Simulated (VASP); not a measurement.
# CuI (F-43m) in VASP: a series of runs

Aim: see how the results for CuI move with the level of theory and the settings. Levels: PBE-based screened hybrid with 35 % exact exchange, PBE-based screened hybrid with 40 % exact exchange. Tasks: single point.

Everything below comes from runs of VASP 6.6.1. Logs are shortened: lines on timing, memory, paths and dates and some standing lists are left out, and cuts for length are marked.

## (1) The cell of the first run

Symmetry: F-43m, No. 216, cubic system. Conventional cell: a = 6.024 Å, b = 6.024 Å, c = 6.024 Å, α = 90.00°, β = 90.00°, γ = 90.00°. Cu (site symmetry -43m) has 4 I at 2.61 Å within 3.4 Å. I (site symmetry -43m) has 4 Cu at 2.61 Å within 3.4 Å.

## (2) Single point, PBE-based screened hybrid with 35 % exact exchange

Contents of POSCAR:

```
CuI
1.0
    0.0000000000      3.0120429050      3.0120429050
    3.0120429050      0.0000000000      3.0120429050
    3.0120429050      3.0120429050      0.0000000000
Cu I
1 1
Direct
    0.2500000000      0.2500000000      0.2500000000
    0.0000000000      0.0000000000      0.0000000000
```

Contents of INCAR.step1:

```
ALGO = Normal
EDIFF = 1E-5
ENCUT = 520
GGA = PE
ISIF = 2
ISMEAR = 0
LASPH = True
LCHARG = False
LREAL = False
LWAVE = True
NBANDS = 16
NELM = 100
PREC = Accurate
SIGMA = 0.01
```

Contents of INCAR.step2:

```
AEXX = 0.35
ALGO = Normal
EDIFF = 1E-6
ENCUT = 520
GGA = PE
HFSCREEN = 0.1
ISIF = 2
ISMEAR = 0
ISTART = 1
LASPH = True
LCHARG = False
LHFCALC = True
LREAL = False
LWAVE = False
NBANDS = 16
NELM = 100
PREC = Accurate
PRECFOCK = Normal
SIGMA = 0.01
```

Contents of KPOINTS:

```
k-points
0
Gamma
  4 4 4
```

Potentials or basis: VASP PAW PBE potentials, release 64 (Cu, I).

Started as:

```bash
$ cat potpaw_PBE.64/Cu/POTCAR potpaw_PBE.64/I/POTCAR > POTCAR
$ cp INCAR.step1 INCAR
$ mpirun -np 1 vasp_std > vasp.out
$ cp INCAR.step2 INCAR
$ mpirun -np 1 vasp_std > vasp.out
```

OUTCAR:

```text
AEXX = 0.35
   EDIFF = 1E-6
   ENCUT = 520
   GGA = PE
   HFSCREEN = 0.1
   ISIF = 2
   ISMEAR = 0
   ISTART = 1
   LASPH = True
   LHFCALC = True
   LREAL = False
   NELM = 100
   PREC = Accurate
   PRECFOCK = Normal

 ion  position               nearest neighbor table
   1  0.250  0.250  0.250-   2 2.61   2 2.61   2 2.61   2 2.61
   2  0.000  0.000  0.000-   1 2.61   1 2.61   1 2.61   1 2.61

  LATTYP: Found a face centered cubic cell.
 ALAT       =     6.0240858100

  Lattice vectors:

 A1 = (   0.0000000000,   3.0120429050,   3.0120429050)
 A2 = (   3.0120429050,   0.0000000000,   3.0120429050)
 A3 = (   3.0120429050,   3.0120429050,   0.0000000000)

Analysis of symmetry for initial positions (statically):
=====================================================================
 Subroutine PRICEL returns:
 Original cell was already a primitive cell.

 Routine SETGRP: Setting up the symmetry group for a
 face centered cubic supercell.

 Subroutine GETGRP returns: Found 24 space group operations
 (whereof 24 operations were pure point group operations)
 out of a pool of 48 trial point group operations.

The static configuration has the point symmetry T_d .

Analysis of symmetry for dynamics (positions and initial velocities):
=====================================================================
 Subroutine PRICEL returns:
 Original cell was already a primitive cell.

 Routine SETGRP: Setting up the symmetry group for a
 face centered cubic supercell.

 Subroutine GETGRP returns: Found 24 space group operations
 (whereof 24 operations were pure point group operations)
 out of a pool of 48 trial point group operations.

The dynamic configuration has the point symmetry T_d .

 Subroutine INISYM returns: Found 24 space group operations
 (whereof 24 operations are pure point group operations),
 and found     1 'primitive' translations

----------------------------------------------------------------------------------------

                                     Primitive cell

  volume of cell :      54.6529

  direct lattice vectors                    reciprocal lattice vectors
     0.000000000  3.012042905  3.012042905    -0.166000291  0.166000291  0.166000291
     3.012042905  0.000000000  3.012042905     0.166000291 -0.166000291  0.166000291
     3.012042905  3.012042905  0.000000000     0.166000291  0.166000291 -0.166000291

  length of vectors
     4.259671927  4.259671927  4.259671927     0.287520939  0.287520939  0.287520939

  position of ions in fractional coordinates (direct lattice)
     0.250000000  0.250000000  0.250000000
     0.000000000  0.000000000  0.000000000

  ion indices of the primitive-cell ions
   primitive index   ion index
                 1           1
                 2           2

----------------------------------------------------------------------------------------

 KPOINTS: k-points

Automatic generation of k-mesh.
 Grid dimensions read from file:
 generate k-points for:    4    4    4

 Generating k-lattice:

  Cartesian coordinates                     Fractional coordinates (reciprocal lattice)
    -0.041500073  0.041500073  0.041500073     0.250000000  0.000000000  0.000000000
     0.041500073 -0.041500073  0.041500073     0.000000000  0.250000000  0.000000000
     0.041500073  0.041500073 -0.041500073     0.000000000  0.000000000  0.250000000

  Length of vectors
     0.071880235  0.071880235  0.071880235

  Shift w.r.t. Gamma in fractional coordinates (k-lattice)
     0.000000000  0.000000000  0.000000000

 Subroutine IBZKPT returns following result:
 ===========================================

 Found      8 irreducible k-points:

 Following reciprocal coordinates:
            Coordinates               Weight
  0.000000  0.000000  0.000000      1.000000
  0.250000  0.000000  0.000000      8.000000
  0.500000  0.000000  0.000000      4.000000
  0.250000  0.250000  0.000000      6.000000
  0.500000  0.250000  0.000000     24.000000
 -0.250000  0.250000  0.000000     12.000000
  0.500000  0.500000  0.000000      3.000000
 -0.250000  0.500000  0.250000      6.000000
   k-points           NKPTS =      8   k-points in BZ     NKDIM =     64   number of bands    NBANDS=     16
   number of dos      NEDOS =    301   number of ions     NIONS =      2
   total plane-waves  NPLWV =  32768
   dimension x,y,z NGX =    32 NGY =   32 NGZ =   32
   dimension x,y,z NGXF=    64 NGYF=   64 NGZF=   64
   ions per type =               1   1
   NGX,Y,Z   is equivalent  to a cutoff of  12.49, 12.49, 12.49 a.u.
   NGXF,Y,Z  is equivalent  to a cutoff of  24.98, 24.98, 24.98 a.u.
 SYSTEM =  unknown system
   PREC   = accura    normal or accurate (medium, high low for compatibility)
   ISTART =      1    job   : 0-new  1-cont  2-samecut
   ICHARG =      0    charge: 1-file 2-atom 10-const
   ISPIN  =      1    spin polarized calculation?
   LNONCOLLINEAR =      F non collinear calculations
   LSORBIT =      F    spin-orbit coupling
   LASPH  =      T    aspherical Exc in radial PAW
   ENCUT  =  520.0 eV  38.22 Ry    6.18 a.u.   7.92  7.92  7.92*2*pi/ulx,y,z
   NELM   =    100;   NELMIN=  2; NELMDL=  0     # of ELM steps
   EDIFF  = 0.1E-05   stopping-criterion for ELM
   LREAL  =      F    real-space projection
   EDIFFG = 0.1E-04   stopping-criterion for IOM
   NSW    =      0    number of steps for IOM
   IBRION =     -1    ionic relax: 0-MD 1-quasi-New 2-CG
   NFREE  =      0    steps in history (QN), initial steepest desc. (CG)
   ISIF   =      2    stress and relaxation
   ISYM   =      3    0-nonsym 1-usesym 2-fastsym
   POTIM  = 0.5000    time-step for ionic-motion
   TEBEG  =    0.0;   TEEND  =   0.0 temperature during run
   PSTRESS=    0.0 pullay stress
   NELECT =      18.0000    total number of electrons
   NUPDOWN=      -1.0000    fix difference up-down
   EMIN   =  10.00;   EMAX   =-10.00  energy-range for DOS
   EFERMI =   0.00;   METHOD = LEGACY
   ISMEAR =     0;   SIGMA  =   0.01  broadening in eV -4-tet -1-fermi 0-gaus
   EFERMI_NEDOS =   21; number of points for ismear=-14 and -15
   IALGO  =     38    algorithm
   IMIX   =      1    mixing-type and parameters
     AMIX     =   0.40;   BMIX     =  1.00
     AMIX_MAG =   1.60;   BMIX_MAG =  1.00
  volume/ion in A,a.u.               =      27.33       184.41
  Fermi-wavevector in a.u.,A,eV,Ry     =   1.130562  2.136453 17.390575  1.278171
  Thomas-Fermi vector in A             =   2.267259
   LORBIT       =      0    0 simple, 1 ext, 2 COOP (PROOUT), +10 PAW based schemes
   GGA     = PE    functional components
   LHFCALC =     T    Hartree Fock is set to
   PRECFOCK=normal    Normal, Fast or Accurate (Low or Medium for compatibility)
   ENCUT4O =  -1.0   cutoff for four orbital integrals eV
   NKREDX  =     1    reduce k-point grid by
   NKREDY  =     1    reduce k-point grid by
   NKREDZ  =     1    reduce k-point grid by
   AEXX    =    0.3500 exact exchange contribution
   HFSCREEN=    0.1000 screening length (either q_TF or 0.3 A-1)
   HFSCREENC=   0.1000 screening length for correlation (either q_TF or 0.3 A-1)
   ENCUTFOCK=  -1.0 apply spherical cutoff to Coloumb kernel
   IVDW    =     0    specifies the selected vdW correction
   LEPSILON=     F    determine dielectric tensor
   LRPA    =     F    only Hartree local field effects (RPA)
 non-spin polarized calculation
 Gauss-broadening in eV      SIGMA  =   0.01
  energy-cutoff  :      520.00
  volume of cell :       54.65
 maximum number of plane-waves:      1480
  NGX = 24; NGY = 24; NGZ = 24

 number of electron      18.0000017 magnetization

 Free energy of the ion-electron system (eV)
  ---------------------------------------------------
  ext. energy  EPLUGINS =         0.00000000
  ---------------------------------------------------
  free energy    TOTEN  =        -7.25657831 eV

  energy without entropy =       -7.25657831  energy(sigma->0) =       -7.25657831

 E-fermi :   3.1717     XC(G=0):  -6.6108

 val. band max:        3.0537959188   @ k =   0.0000   0.0000   0.0000
 cond. band min:       6.7493902146   @ k =   0.0000   0.0000   0.0000
 fundamental gap:      3.6955942958
 Fermi energy:         3.1716616593

 k-point     1 :       0.0000    0.0000    0.0000
  band No.  band energies     occupation
      1     -12.1549      2.00000
      2      -1.2690      2.00000
      3      -1.2690      2.00000
      4      -1.2690      2.00000
      5       0.1558      2.00000
      6       0.1558      2.00000
[... 8 lines left out ...]
     15      15.3023      0.00000
     16      15.3023      0.00000

 k-point     2 :       0.2500    0.0000    0.0000
  band No.  band energies     occupation
      1     -11.8431      2.00000
      2      -1.8567      2.00000
      3      -1.1951      2.00000
      4      -1.1951      2.00000
      5       0.1455      2.00000
      6       0.1455      2.00000
[... 8 lines left out ...]
     15      14.3433      0.00000
     16      14.6105      0.00000

 k-point     3 :       0.5000    0.0000    0.0000
  band No.  band energies     occupation
      1     -11.4845      2.00000
      2      -2.6536      2.00000
      3      -1.1321      2.00000
      4      -1.1321      2.00000
      5       0.1770      2.00000
      6       0.1770      2.00000
[... 8 lines left out ...]
     15      16.8106      0.00000
     16      16.8106      0.00000

 k-point     4 :       0.2500    0.2500    0.0000
  band No.  band energies     occupation
      1     -11.7384      2.00000
      2      -1.9527      2.00000
      3      -1.1525      2.00000
      4      -1.1525      2.00000
      5       0.0692      2.00000
      6       0.1947      2.00000
[... 8 lines left out ...]
     15      15.9643      0.00000
     16      17.8286      0.00000

 k-point     5 :       0.5000    0.2500    0.0000
  band No.  band energies     occupation
      1     -11.3770      2.00000
      2      -2.3572      2.00000
      3      -1.3389      2.00000
      4      -1.0495      2.00000
      5       0.1119      2.00000
      6       0.1900      2.00000
[... 8 lines left out ...]
     15      16.9597      0.00000
     16      17.7585      0.00000

 k-point     6 :      -0.2500    0.2500    0.0000
  band No.  band energies     occupation
      1     -11.4981      2.00000
      2      -2.1125      2.00000
      3      -1.4769      2.00000
      4      -1.0968      2.00000
      5       0.1108      2.00000
      6       0.1602      2.00000
[... 8 lines left out ...]
     15      16.2580      0.00000
     16      18.0007      0.00000

 k-point     7 :       0.5000    0.5000    0.0000
  band No.  band energies     occupation
      1     -11.2573      2.00000
      2      -2.7107      2.00000
      3      -0.9337      2.00000
      4      -0.9337      2.00000
      5       0.1608      2.00000
      6       0.2345      2.00000
[... 8 lines left out ...]
     15      17.1268      0.00000
     16      17.9519      0.00000

 k-point     8 :      -0.2500    0.5000    0.2500
  band No.  band energies     occupation
      1     -11.2532      2.00000
      2      -2.0477      2.00000
      3      -1.7863      2.00000
      4      -0.9302      2.00000
      5       0.0765      2.00000
      6       0.2882      2.00000
[... 8 lines left out ...]
     15      17.6328      0.00000
     16      17.9358      0.00000

------------------------ aborting loop because EDIFF is reached ----------------------------------------

  FORCE on cell =-STRESS in cart. coord.  units (eV):
  Direction    XX          YY          ZZ          XY          YZ          ZX
  --------------------------------------------------------------------------------------
  -------------------------------------------------------------------------------------
  Total        0.4355824      0.4355824      0.4355824      0.0000000      0.0000000      0.0000000
  in kB       12.7693118     12.7693118     12.7693118      0.0000000      0.0000000      0.0000000
  external PRESSURE =      12.7693118 kB  Pullay stress =       0.0000000 kB

 VOLUME and BASIS-vectors are now :
 -----------------------------------------------------------------------------
  energy-cutoff  :      520.00
  volume of cell :       54.65
      direct lattice vectors                 reciprocal lattice vectors
     0.000000000  3.012042905  3.012042905    -0.166000291  0.166000291  0.166000291
     3.012042905  0.000000000  3.012042905     0.166000291 -0.166000291  0.166000291
     3.012042905  3.012042905  0.000000000     0.166000291  0.166000291 -0.166000291

 POSITION                                       TOTAL-FORCE (eV/Angst)
 -----------------------------------------------------------------------------------
      1.50602      1.50602      1.50602         0.000000      0.000000      0.000000
      0.00000      0.00000      0.00000        -0.000000     -0.000000      0.000000
 -----------------------------------------------------------------------------------
    total drift:                               -0.000399     -0.000285     -0.000247

  FREE ENERGIE OF THE ION-ELECTRON SYSTEM (eV)
  ---------------------------------------------------
  free  energy   TOTEN  =        -7.2565783127 eV

  energy  without entropy=       -7.2565783127  energy(sigma->0) =       -7.25657831
```

Run time: 7.7 min. Hardware: 1 thread of Intel Xeon Platinum 8259CL at 2.50GHz (Skylake/Cascade Lake), shared host; peak memory 0.28 GiB.

Results:

```yaml
Free_energy: -7.2566 eV
Pressure: 1.3 GPa
Band_gap_on_the_k_mesh: 3.70 eV
```

Levels at points of the mesh, in eV from the valence-band top:
| k point | band 6 | band 7 | band 8 | band 9 | band 10 | band 11 | band 12 | band 13 |
| --- | --- | --- | --- | --- | --- | --- | --- | --- |
| (0.00, 0.00, 0.00) | -2.90 | 0.00 | 0.00 | 0.00 | 3.70 | 7.34 | 7.34 | 7.34 |
| (0.50, 0.00, 0.00) | -2.88 | -2.82 | -0.91 | -0.91 | 4.67 | 7.84 | 7.84 | 9.90 |
| (0.50, 0.50, 0.00) | -2.82 | -2.63 | -2.20 | -2.20 | 4.78 | 5.28 | 12.20 | 12.91 |

Caveat: the k points lie up to 0.45 Å⁻¹ apart; the PAW data sets were made with another functional, which shifts forces and pressure a little; spin-orbit coupling is left out, which moves the levels of the heavy elements.

## (3) Single point, PBE-based screened hybrid with 40 % exact exchange

POSCAR is that of step 2.

Contents of INCAR.step1:

```
SYSTEM = CuI
ALGO = Normal
EDIFF = 1E-5
ENCUT = 520
GGA = PE
ISIF = 2
ISMEAR = 0
LASPH = .TRUE.
LCHARG = .FALSE.
LREAL = .FALSE.
LWAVE = .TRUE.
NBANDS = 16
NELM = 80
PREC = Accurate
SIGMA = 0.01
```

Contents of INCAR.step2:

```
SYSTEM = CuI
AEXX = 0.4
ALGO = Normal
EDIFF = 1E-7
ENCUT = 520
GGA = PE
HFSCREEN = 0.2078
ISIF = 2
ISMEAR = 0
ISTART = 1
LASPH = .TRUE.
LCHARG = .FALSE.
LHFCALC = .TRUE.
LREAL = .FALSE.
LWAVE = .FALSE.
NBANDS = 16
NELM = 80
PREC = Accurate
PRECFOCK = Normal
SIGMA = 0.01
```

Contents of KPOINTS:

```
k-points
0
G
  4 4 4
  0 0 0
```

Potentials or basis: VASP PAW PBE potentials, release 64 (Cu, I).

Started as:

```bash
$ cat potpaw_PBE.64/Cu/POTCAR potpaw_PBE.64/I/POTCAR > POTCAR
$ cp INCAR.step1 INCAR
$ mpirun -np 1 vasp_std > vasp.out
$ cp INCAR.step2 INCAR
$ mpirun -np 1 vasp_std > vasp.out
```

It took 14 min on 1 thread of Intel Xeon Platinum 8259CL at 2.50GHz (Skylake/Cascade Lake), shared host; peak memory 0.29 GiB.

Results (log left out):

| Quantity | Value |
| --- | --- |
| Free energy | -7.0909 eV |
| Pressure | 1.6 GPa |
| Band gap on the k mesh | 3.50 eV |

Levels at points of the mesh, in eV from the valence-band top:
```
           k point  band 5  band 6  band 7  band 8  band 9  band 10  band 11  band 12  band 13  band 14
(0.00, 0.00, 0.00)   -3.01   -3.01    0.00    0.00    0.00     3.50     7.13     7.13     7.13    10.93
(0.50, 0.00, 0.00)   -2.99   -2.99   -2.93   -0.92   -0.92     4.47     7.62     7.62     9.67    11.86
(0.50, 0.50, 0.00)   -2.99   -2.93   -2.71   -2.24   -2.24     4.54     5.06    12.01    12.73    12.73
```

Caveat: the k points lie up to 0.45 Å⁻¹ apart; the PAW data sets were made with another functional, which shifts forces and pressure a little; spin-orbit coupling is left out, which moves the levels of the heavy elements.

(Part 1 of 2 ends here.)
